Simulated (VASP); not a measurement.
# Ti2B3 (P4/mmm) in VASP: a series of runs, part 2 of 2

VASP 6.6.1. The steps go on from the part before.

### Step 4. Relaxation of cell and atoms, PBE

File INCAR:

```
  PREC = Accurate
  ENCUT = 600
  EDIFF = 1E-6
  ISMEAR = 0
  SIGMA = 0.1
  LREAL = F
  LASPH = T
  NELM = 80
  ALGO = Normal
  ISIF = 3
  LWAVE = F
  LCHARG = F
  GGA = PE
  IBRION = 2
  NSW = 90
  EDIFFG = -0.04
```

File KPOINTS:

```
regular mesh
0
Gamma
  6 6 4
```

File POSCAR:

```
Ti2B3
1.0
    3.3145167400      0.0000000000      0.0000000000
    0.0000000000      3.3145167400      0.0000000000
    0.0000000000      0.0000000000      4.5422569700
Ti B
2 3
Direct
    0.0000000000      0.5000000000      0.5000000000
    0.5000000000      0.0000000000      0.5000000000
    0.5000000000      0.5000000000      0.0000000000
    0.5000000000      0.5000000000      0.3273337900
    0.5000000000      0.5000000000      0.6726662100
```

Command:

```sh
cat potpaw_PBE.64/Ti_sv/POTCAR potpaw_PBE.64/B/POTCAR > POTCAR
mpirun -np 1 vasp_std > vasp.out
```

It took 3.9 min on 1 thread of Intel Xeon 6975P-C (Granite Rapids), shared host; peak memory 0.19 GiB.

Results (log left out):

```yaml
Free_energy: -33.7453 eV
Relaxed_volume: 16.49 Å³/atom
Relaxed_cell: a = 4.215 Å, b = 4.215 Å, c = 4.641 Å, α = 90.00°, β = 90.00°, γ = 90.00°
Space_group_after_relaxing_to_0.1_Å: P4/mmm (No. 123)
Energy_gained_by_relaxing: 2049.6 meV/atom
Ionic_steps: 13
Pressure_after_relaxing: -0.1 GPa
Largest_force_after_relaxing: 0.028 eV/Å
Band_gap_on_the_k_mesh: zero (an odd number of electrons rules out a gap without spin polarisation)
```

Forces in eV/Å, atoms in the order of the input:
```
Ti   0.000  0.000  0.000
Ti   0.000  0.000  0.000
B    0.000  0.000  0.000
B    0.000  0.000 -0.028
B    0.000  0.000  0.028
```

Stress tensor (GPa, compression positive):
```
-0.16  0.00  0.00
 0.00 -0.16  0.00
 0.00  0.00  0.07
```

Step by step:
```tsv
step	energy change (eV)	largest force (eV/Å)	pressure (GPa)	volume (Å³)
1	0.0000	6.3642	116.57	49.90
2	-3.6329	10.9203	-6.53	121.01
3	-8.4102	7.1889	8.96	78.25
4	-8.3755	2.8165	-12.94	98.92
5	-9.4731	1.2359	-6.38	87.24
6	-9.4770	1.4295	-5.83	86.75
7	-10.1428	2.1316	-2.45	84.20
8	-10.1470	1.5976	-2.89	84.39
9	-10.1380	2.2564	2.50	81.17
10	-10.2473	0.0819	-0.54	82.77
11	-10.2473	0.1215	-0.51	82.74
12	-10.2477	0.1288	0.16	82.24
13	-10.2480	0.0280	-0.08	82.44
```

Final structure:
```yaml
crystal:
  lattice:
    - [4.21471, 0.00000, 0.00000]
    - [0.00000, 4.21471, 0.00000]
    - [0.00000, 0.00000, 4.64089]
  atoms:
    - { symbol: Ti, position: [0.00000, 0.50000, 0.50000] }
    - { symbol: Ti, position: [0.50000, 0.00000, 0.50000] }
    - { symbol: B, position: [0.50000, 0.50000, 0.00000] }
    - { symbol: B, position: [0.50000, 0.50000, 0.33193] }
    - { symbol: B, position: [0.50000, 0.50000, 0.66807] }
```

Levels at points of the mesh, in eV from the Fermi level:
| k point | band 13 | band 14 | band 15 | band 16 | band 17 | band 18 | band 19 | band 20 |
| --- | --- | --- | --- | --- | --- | --- | --- | --- |
| (0.00, 0.00, 0.00) | -2.57 | -1.96 | -1.31 | -1.31 | -1.03 | 1.01 | 1.07 | 1.49 |
| (0.50, 0.00, 0.00) | -3.06 | -0.97 | -0.83 | -0.23 | -0.03 | 0.20 | 1.02 | 1.06 |
| (0.50, 0.50, 0.00) | -4.98 | -0.61 | -0.61 | -0.20 | 0.42 | 0.60 | 0.60 | 1.25 |
| (0.00, 0.00, 0.50) | -2.54 | -1.76 | -1.25 | -1.25 | -1.01 | 1.40 | 1.40 | 1.68 |
| (0.50, 0.00, 0.50) | -2.60 | -2.24 | -2.22 | -0.46 | 0.26 | 0.75 | 0.87 | 1.07 |
| (0.50, 0.50, 0.50) | -3.68 | -1.87 | -1.87 | -0.69 | 0.32 | 0.53 | 0.53 | 1.21 |

Caveat: the volume moved by over 15 % at a fixed basis, so the end points are rough; an odd number of electrons without spin polarisation forces a metal; a magnetic or distorted state may lie lower.

### Step 5. Single point, PBE, collinear spin

This run uses another cell than the first one, of 16.50 Å³/atom.

File INCAR:

```
ALGO     = Normal         # electronic algorithm
EDIFF    = 1E-6           # SCF threshold, eV
ENCUT    = 520            # plane-wave cutoff, eV
GGA      = PE             # functional
ISIF     = 2              # what is computed and relaxed
ISMEAR   = 0              # smearing method
ISPIN    = 2              # spin polarisation
LASPH    = True           # aspherical terms in the spheres
LCHARG   = False          # write CHGCAR
LMAXMIX  = 4              # l up to which the mixer works
LORBIT   = 11             # projections on sites
LREAL    = False          # projectors in reciprocal space
LWAVE    = False          # write WAVECAR
MAGMOM   = 1 1 0 0 0      # initial moments
NBANDS   = 28             # bands
NELM     = 150            # most SCF steps
PREC     = Accurate       # precision mode
SIGMA    = 0.1            # smearing width, eV
```

File KPOINTS:

```
k-points
0
Gamma
  4 4 4
```

File POSCAR:

```
Ti2B3
1.0
    4.2160316005      0.0000000000      0.0000000000
    0.0000000000      4.2160316005      0.0000000000
    0.0000000000      0.0000000000      4.6424444665
Ti B
2 3
Direct
    0.0000000000      0.5000000000      0.5000000000
    0.5000000000      0.0000000000      0.5000000000
    0.5000000000      0.5000000000      0.0000000000
    0.5000000000      0.5000000000      0.3319149383
    0.5000000000      0.5000000000      0.6680850617
```

Potentials or basis: VASP PAW PBE potentials, release 64 (Ti_sv, B).

Command:

```sh
cat potpaw_PBE.64/Ti_sv/POTCAR potpaw_PBE.64/B/POTCAR > POTCAR
mpirun -np 1 vasp_std > vasp.out
```

OUTCAR:

```text
EDIFF = 1E-6
   ENCUT = 520
   GGA = PE
   ISIF = 2
   ISMEAR = 0
   ISPIN = 2
   LASPH = True
   LORBIT = 11
   LREAL = False
   NELM = 150
   PREC = Accurate

 ion  position               nearest neighbor table
   1  0.000  0.500  0.500-   4 2.25   5 2.25   4 2.25   5 2.25
   2  0.500  0.000  0.500-   4 2.25   5 2.25   4 2.25   5 2.25
   3  0.500  0.500  0.000-   4 1.54   5 1.54
   4  0.500  0.500  0.332-   3 1.54   5 1.56   1 2.25   2 2.25   2 2.25   1 2.25
   5  0.500  0.500  0.668-   3 1.54   4 1.56   1 2.25   2 2.25   2 2.25   1 2.25

  LATTYP: Found a simple tetragonal cell.
 ALAT       =     4.2160316005
 C/A-ratio  =     1.1011408135
[... 1340 lines left out ...]
     0.000000000  0.000000000  4.642444466     0.000000000  0.000000000  0.215403761

 POSITION                                       TOTAL-FORCE (eV/Angst)
 -----------------------------------------------------------------------------------
      0.00000      2.10802      2.32122        -0.000000     -0.000000      0.000000
      2.10802      0.00000      2.32122        -0.000000     -0.000000      0.000000
      2.10802      2.10802      0.00000        -0.000000     -0.000000      0.000000
      2.10802      2.10802      1.54090        -0.000000     -0.000000     -0.175217
      2.10802      2.10802      3.10155         0.000000      0.000000      0.175217
 -----------------------------------------------------------------------------------
    total drift:                                0.000000      0.000000     -0.000000

  FREE ENERGIE OF THE ION-ELECTRON SYSTEM (eV)
  ---------------------------------------------------
  free  energy   TOTEN  =       -33.7403581729 eV

  energy  without entropy=      -33.7181212384  energy(sigma->0) =      -33.72923971

 total charge

# of ion       s       p       d       tot
------------------------------------------
    1        2.189   6.126   1.886  10.201
    2        2.189   6.126   1.886  10.201
    3        0.737   1.118   0.000   1.854
    4        0.758   1.445   0.000   2.203
    5        0.758   1.445   0.000   2.203
--------------------------------------------------
tot          6.631  16.258   3.773  26.662

 magnetization (x)

# of ion       s       p       d       tot
------------------------------------------
    1        0.000   0.000   0.001   0.001
    2        0.000   0.000   0.001   0.001
    3       -0.000  -0.000   0.000  -0.000
    4       -0.000  -0.000   0.000  -0.000
    5       -0.000  -0.000   0.000  -0.000
--------------------------------------------------
tot          0.000  -0.000   0.001   0.001
```

Wall time 41 s (1 thread of Intel Xeon 6975P-C (Granite Rapids), shared host); peak memory 0.23 GiB.

What came out:

| Quantity | Value |
| --- | --- |
| Free energy | -33.7404 eV |
| Pressure | 0.3 GPa |
| Largest force | 0.175 eV/Å |
| Net moment | 0.00 μB per cell |
| Valence electrons inside the program's atomic spheres | Ti 10.20; B 1.85, 2.20 (each value once) |

Forces in eV/Å, atoms in the order of the input:
```
Ti   0.000  0.000  0.000
Ti   0.000  0.000  0.000
B    0.000  0.000  0.000
B    0.000  0.000 -0.175
B    0.000  0.000  0.175
```

Stress tensor (GPa, compression positive):
```
0.09 0.00 0.00
0.00 0.09 0.00
0.00 0.00 0.69
```

Levels at points of the mesh, in eV from the Fermi level:
Spin up:
| k point | band 12 | band 13 | band 14 | band 15 | band 16 | band 17 | band 18 | band 19 | band 20 | band 21 |
| --- | --- | --- | --- | --- | --- | --- | --- | --- | --- | --- |
| (0.00, 0.00, 0.00) | -2.59 | -2.59 | -1.95 | -1.33 | -1.33 | -1.01 | 0.98 | 1.03 | 1.47 | 1.47 |
| (0.50, 0.00, 0.00) | -4.89 | -3.06 | -0.99 | -0.83 | -0.25 | -0.05 | 0.21 | 1.00 | 1.03 | 1.33 |
| (0.50, 0.50, 0.00) | -4.99 | -4.99 | -0.64 | -0.64 | -0.22 | 0.43 | 0.61 | 0.61 | 1.23 | 1.51 |
| (0.00, 0.00, 0.50) | -2.56 | -2.56 | -1.75 | -1.25 | -1.25 | -0.99 | 1.38 | 1.38 | 1.56 | 1.65 |
| (0.50, 0.00, 0.50) | -3.90 | -2.64 | -2.25 | -2.24 | -0.45 | 0.28 | 0.73 | 0.86 | 1.04 | 1.21 |
| (0.50, 0.50, 0.50) | -4.28 | -3.69 | -1.91 | -1.91 | -0.71 | 0.29 | 0.53 | 0.53 | 1.19 | 1.19 |
Spin down:
```
           k point  band 12  band 13  band 14  band 15  band 16  band 17  band 18  band 19  band 20  band 21
(0.00, 0.00, 0.00)    -2.59    -2.59    -1.94    -1.33    -1.33    -1.01     0.98     1.03     1.47     1.47
(0.50, 0.00, 0.00)    -4.89    -3.06    -0.99    -0.83    -0.25    -0.05     0.22     1.00     1.03     1.33
(0.50, 0.50, 0.00)    -4.99    -4.99    -0.63    -0.63    -0.22     0.43     0.61     0.61     1.23     1.51
(0.00, 0.00, 0.50)    -2.56    -2.56    -1.75    -1.25    -1.25    -0.99     1.38     1.38     1.56     1.65
(0.50, 0.00, 0.50)    -3.90    -2.64    -2.25    -2.24    -0.45     0.28     0.73     0.86     1.04     1.21
(0.50, 0.50, 0.50)    -4.28    -3.69    -1.91    -1.91    -0.70     0.29     0.53     0.53     1.19     1.19
```

Caveat: the k points lie up to 0.37 Å⁻¹ apart.

### Step 6. Summary

| task | spin | cell | k mesh | cutoff (eV) | gap on the mesh (eV) | pressure (GPa) | largest force (eV/Å) |
| --- | --- | --- | --- | --- | --- | --- | --- |
| single point | off | a = 3.315, b = 3.315, c = 4.542 Å, 5 atoms, atomic positions A | 6 × 6 × 4 | 520 | none | 116.6 | 6.37 |
| single point | off | a = 4.216, b = 4.216, c = 4.642 Å, 5 atoms, atomic positions B | 6 × 6 × 4 | 520 | none | 0.0 | 0.02 |
| relaxation of cell and atoms | off | relaxed from a = 3.315, b = 3.315, c = 4.542 Å, 5 atoms, atomic positions A | 6 × 6 × 4 | 600 | none | -0.1 | 0.03 |
| single point | collinear | a = 4.216, b = 4.216, c = 4.642 Å, 5 atoms, atomic positions B | 4 × 4 × 4 | 520 | none | 0.3 | 0.18 |

Alike in all rows: level PBE; potentials or basis VASP PAW PBE potentials, release 64 (Ti_sv, B); smearing gaussian 0.1 eV.

Caveats: some runs use coarse meshes; an odd number of electrons without spin polarisation forces a metal (at least some runs); a magnetic or distorted state may lie lower (at least some runs); the stress differs along the axes, from 54 to 148 GPa (at least some runs); the volume moved by over 15 % at a fixed basis, so the end points are rough (at least some runs).

Total energies depend on the potentials used, so only differences within one code and one set of settings carry meaning.
